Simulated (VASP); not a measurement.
Write the native input for VASP 6.6.1 that does the following.

```
Task                   : single point
Functional             : PBEsol
Potentials or basis    : VASP PAW PBE potentials, release 64 (Pd, Pt, S)
Cutoff                 : 400 eV
k mesh                 : 7 × 7 × 1
Occupations            : fermi-dirac, width 0.05 eV
Spin                   : no spin polarisation
Dipole correction      : yes
Further INCAR settings : ALGO = Normal; EDIFF = 1e-06; NBANDS = 31; NELMDL = -8
```

The structure of Pd2Pt2S lies in POSCAR:

```
Pd2Pt2S
1.0
    2.7668000000      0.0000000000      0.0000000000
   -1.3834000000      2.3961200000      0.0000000000
    0.0000000000      0.0000000000     23.8405550000
Pd Pt S
2 2 1
Direct
    0.0000000000      0.0000000000      0.2810337259
    0.6666673622      0.3333347245      0.4723199607
    0.3333336811      0.6666673622      0.3766768433
    0.0000010434      0.0000020867      0.5679630780
    0.0000010434      0.0000020867      0.7189662741
```

These files were run (other wordings do the same):

INCAR

```
SYSTEM = Pd2Pt2S
ALGO = Normal ; DIPOL = 0.5 0.5 0.483
EDIFF = 1E-6 ; ENCUT = 400
GGA = PS ; GGA_COMPAT = .False.
IDIPOL = 3 ; ISIF = 2
ISMEAR = -1 ; LASPH = .True.
LCHARG = .False. ; LDIPOL = .True.
LREAL = .False. ; LWAVE = .False.
NBANDS = 31 ; NELM = 120
NELMDL = -8 ; PREC = Accurate
SIGMA = 0.05
```

KPOINTS

```
k-points
0
Gamma
  7 7 1
  0 0 0
```

Potentials or basis: VASP PAW PBE potentials, release 64 (Pd, Pt, S).

Run with:

```bash
$ cat potpaw_PBE.64/Pd/POTCAR potpaw_PBE.64/Pt/POTCAR potpaw_PBE.64/S/POTCAR > POTCAR
$ mpirun -np 1 vasp_std > vasp.out
```

It gave:

```json
{
  "Largest force": "0.402 eV/Å",
  "Band gap on the k mesh": "zero (bands 23 and 24 overlap by 0.90 eV)"
}
```

Caveat: the k points lie up to 0.37 Å⁻¹ apart, too coarse for converged energies and pressures of a metal; the PAW data sets were made with another functional, which shifts forces and pressure a little; spin-orbit coupling is left out, which moves the levels of the heavy elements.

Run time: 83 s on 1 thread of Intel(R) Xeon(R) Platinum 8488C (Sapphire Rapids), on a shared host, peak memory 0.23 GiB.
